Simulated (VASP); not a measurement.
A run of VASP 6.6.1 is set up as follows.

The input INCAR:

```
SYSTEM = CaF2
  PREC = Accurate
  ENCUT = 600
  EDIFF = 1E-6
  ISMEAR = 0
  SIGMA = 0.05
  LREAL = .FALSE.
  LASPH = .TRUE.
  NELM = 200
  ALGO = Normal
  ISIF = 2
  LWAVE = .FALSE.
  LCHARG = .TRUE.
  ISPIN = 2
  MAGMOM = 4 -4 4
  LORBIT = 11
  GGA = PE
  LELF = .TRUE.
  LVHAR = .TRUE.
  NBANDS = 23
  GGA_COMPAT = .FALSE.
```

The input KPOINTS:

```
regular mesh
0
G
  8 8 8
  0 0 0
```

File POSCAR:

```
CaF2
1.0
    0.0000000000      2.7312500000      2.7312500000
    2.7312500000      0.0000000000      2.7312500000
    2.7312500000      2.7312500000      0.0000000000
Ca F
1 2
Direct
    0.0000000000      0.0000000000      0.0000000000
    0.2637299771      0.2362700229      0.2637299771
    0.7362700229      0.7637299771      0.7362700229
```

Potentials or basis: VASP PAW PBE potentials, release 64 (Ca_sv, F).

Run with:

```sh
$ cat potpaw_PBE.64/Ca_sv/POTCAR potpaw_PBE.64/F/POTCAR > POTCAR
$ mpirun -np 1 vasp_std > vasp.out
```

(1) What does it give for the largest force?

(2) Estimate the band gap on the k mesh.

(3) What does it give for the pressure?

## Answers

(1) 0.555 eV/Å.

(2) 7.21 eV (least direct gap 7.45 eV).

(3) 2.8 GPa.

Cost: the PBE single point behind this (3 atoms in its input) needed 3.5 min on one MPI rank of virtual AMD Turin. The host was shared with other jobs, which can slow a run.
